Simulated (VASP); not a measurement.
Wanted: the native input for a VASP 6.6.1 run.

```
Task                   : single point
Functional             : PBEsol
Potentials or basis    : VASP PAW PBE potentials, release 64 (Al, Cu)
Cutoff                 : 520 eV
k mesh                 : 6 × 6 × 8
Occupations            : gaussian, width 0.1 eV
Spin                   : no spin polarisation
Dipole correction      : no
Further INCAR settings : ALGO = Fast; EDIFF = 1e-07; NBANDS = 46
```

The structure of Al2Cu lies in POSCAR:

```
Al2Cu
1.0
    5.9923500396      0.0000000000      0.0000000000
    0.0000000000      5.9923500396      0.0000000000
    0.0965740313      0.0000000000      4.8287015634
Al Cu
8 4
Direct
    0.1589561646      0.3410112624      0.0017489292
    0.1589561646      0.6589887376      0.5017489292
    0.8410438354      0.3410112624      0.4982510708
    0.8410438354      0.6589887376     -0.0017489292
    0.6589561646      0.8410112624      0.5017489292
    0.6589561646      0.1589887376      0.0017489292
    0.3410438354      0.8410112624     -0.0017489292
    0.3410438354      0.1589887376      0.4982510708
    0.0000000000      0.0007314808      0.7500000000
    0.0000000000     -0.0007314808      0.2500000000
    0.5000000000      0.5007314808      0.2500000000
    0.5000000000      0.4992685192      0.7500000000
```

This cell differs from its parent crystal: shear of c along a, cell held: +2.0 %, then relaxed in part.

These files were run (other wordings do the same):

INCAR

```
SYSTEM = Al2Cu
  PREC = Accurate
  ENCUT = 520
  EDIFF = 1E-7
  ISMEAR = 0
  SIGMA = 0.1
  LREAL = .FALSE.
  LASPH = .TRUE.
  NELM = 80
  ALGO = Fast
  ISIF = 2
  LWAVE = .FALSE.
  LCHARG = .FALSE.
  GGA = PS
  NBANDS = 46
```

KPOINTS

```
Automatic mesh
0
G
  6 6 8
  0 0 0
```

Potentials or basis: VASP PAW PBE potentials, release 64 (Al, Cu).

Run with:

```sh
$ cat potpaw_PBE.64/Al/POTCAR potpaw_PBE.64/Cu/POTCAR > POTCAR
$ mpirun -np 1 vasp_std > vasp.out
```

Results of the run:

```
Pressure               : 0.3 GPa
Largest force          : 0.007 eV/Å
Band gap on the k mesh : zero (bands 34 and 35 overlap by 1.83 eV)
```

Caveat: the cell differs from its parent crystal (shear of c along a, cell held: +2.0 %, then relaxed in part); the PAW data sets were made with another functional, which shifts forces and pressure a little.

It took 53 min on 1 thread of Intel Xeon 8259CL, with other jobs on the host, peak memory 0.66 GiB.
